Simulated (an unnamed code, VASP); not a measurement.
Li2O in VASP and in the unnamed code

The input INCAR:

```
SYSTEM = Li2O
PREC = Accurate
ENCUT = 750
EDIFF = 1E-7
ISMEAR = 0
SIGMA = 0.1
LREAL = .FALSE.
LASPH = .TRUE.
NELM = 120
ALGO = Normal
ISIF = 3
LWAVE = .FALSE.
LCHARG = .FALSE.
GGA = PE
IBRION = 2
NSW = 80
EDIFFG = -0.05
GGA_COMPAT = .FALSE.
NELMIN = 4
```

KPOINTS

```
regular mesh
0
G
  6 6 6
  0 0 0
```

The input POSCAR:

```
Li2O
1.0
    1.9490891792      1.1253071623      3.1808916060
   -1.9490891792      1.1253071623      3.1808916060
    0.0000000000     -2.2506143245      3.1808916060
Li O
2 1
Direct
    0.7499250918      0.7499250918      0.7499250918
    0.2500749082      0.2500749082      0.2500749082
    0.0000000000      0.0000000000      0.0000000000
```

Input for the unnamed code:

```yaml
crystal:
  lattice:
    - [1.9490891792, 1.1253071623, 3.180891606]
    - [-1.9490891792, 1.1253071623, 3.180891606]
    - [0.0, -2.2506143245, 3.180891606]
  atoms:
    - { symbol: Li, position: [0.7499250918, 0.7499250918, 0.7499250918] }
    - { symbol: Li, position: [0.2500749082, 0.2500749082, 0.2500749082] }
    - { symbol: O, position: [0.0, 0.0, 0.0] }
basis:
  ecutwfc: 420
kpoints:
  mp_grid: { grid: [6, 6, 6] }
hamiltonian:
  xc: pbe
scf:
  occupations: { method: gaussian, width: 0.1 }
output:
  forces: true
  stress: true
  eigenvalues: true
relax:
  adjacent_minimum: "off"
  f_tol: 0.05
  max_steps: 60
  cell: { stress_tol: 0.5 }
```

Alike in both runs: task relaxation of cell and atoms; functional PBE; k mesh 6 × 6 × 6; occupations gaussian, width 0.1 eV; no spin polarisation.

```csv
,VASP,unnamed code
version,VASP 6.6.1,unnamed code
potentials or method,"VASP PAW PBE potentials, release 64 (Li_sv, O), cutoff 750 eV","scalar-relativistic, plane waves, PAW"
valence electrons in the cell,12,12
```

|  | VASP | unnamed code | unnamed code less VASP |
| --- | --- | --- | --- |
| gap on the k mesh at the Fermi level, each at its own relaxed structure (eV) | 4.98 | 4.97 | -0.005 |
| relaxed volume (Å³/atom) | 8.23 | 8.30 | +0.070 |
| relaxed cell length with the largest relative difference (Å) | 3.268 | 3.277 | +0.0094 |

Noted on VASP's run: the volume moved by over 15 %.

Run times:

|  | VASP | unnamed code |
| --- | --- | --- |
| wall time | not given | 6.9 s |
| run on | 1 core | 1 thread |
| processor | Intel Xeon 8259CL | not recorded |
| launch command | `mpirun -np 1 vasp_std > vasp.out` | `dft run input.yaml --threads 1 --pin off --max-ram 1331MiB --backend cpu --events-out ev --progress --plain --runs-dir out` |

Each time is that of a single run on a shared host, so it is rough. The unnamed code's time covers its whole relaxation, of 6 steps. The unnamed code was a development build.
